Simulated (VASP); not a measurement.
A run of VASP 6.6.1:

The input INCAR:

```
PREC     = Accurate       # precision mode
ENCUT    = 520            # plane-wave cutoff, eV
EDIFF    = 1E-8           # SCF threshold, eV
ISMEAR   = 0              # smearing method
SIGMA    = 0.01           # smearing width, eV
LREAL    = False          # projectors in reciprocal space
LASPH    = True           # aspherical terms in the spheres
NELM     = 80             # most SCF steps
ALGO     = Normal         # electronic algorithm
ISIF     = 2              # what is computed and relaxed
LWAVE    = False          # write WAVECAR
LCHARG   = True           # write CHGCAR
GGA      = PE             # functional
IBRION   = 8              # ionic algorithm
NSW      = 1              # ionic steps
LEPSILON = True           # dielectric tensor by DFPT
```

KPOINTS

```
Automatic mesh
0
Gamma
  6 6 6
```

Contents of POSCAR:

```
KTaO3
1.0
    3.9883000000      0.0000000000      0.0000000000
    0.0000000000      3.9883000000      0.0000000000
    0.0000000000      0.0000000000      3.9883000000
Ta K O
1 1 3
Direct
    0.0000000000      0.0000000000      0.0000000000
    0.5000000000      0.5000000000      0.5000000000
    0.0000000000      0.0000000000      0.5000000000
    0.0000000000      0.5000000000      0.0000000000
    0.5000000000      0.0000000000      0.0000000000
```

Potentials or basis: VASP PAW PBE potentials, release 64 (Ta_pv, K_sv, O).

Run with:

```bash
$ cat potpaw_PBE.64/Ta_pv/POTCAR potpaw_PBE.64/K_sv/POTCAR potpaw_PBE.64/O/POTCAR > POTCAR
$ mpirun -np 1 vasp_std > vasp.out
```

Hardware: 1 thread of Intel(R) Xeon(R) Platinum 8488C (Sapphire Rapids), on a shared host.

Problem. Estimate the wall time of this run.

Solution. Run time: 15 min on 1 thread of Intel(R) Xeon(R) Platinum 8488C (Sapphire Rapids) (shared host), peak memory 0.43 GiB. Counts: scf iterations 319, k points 20.
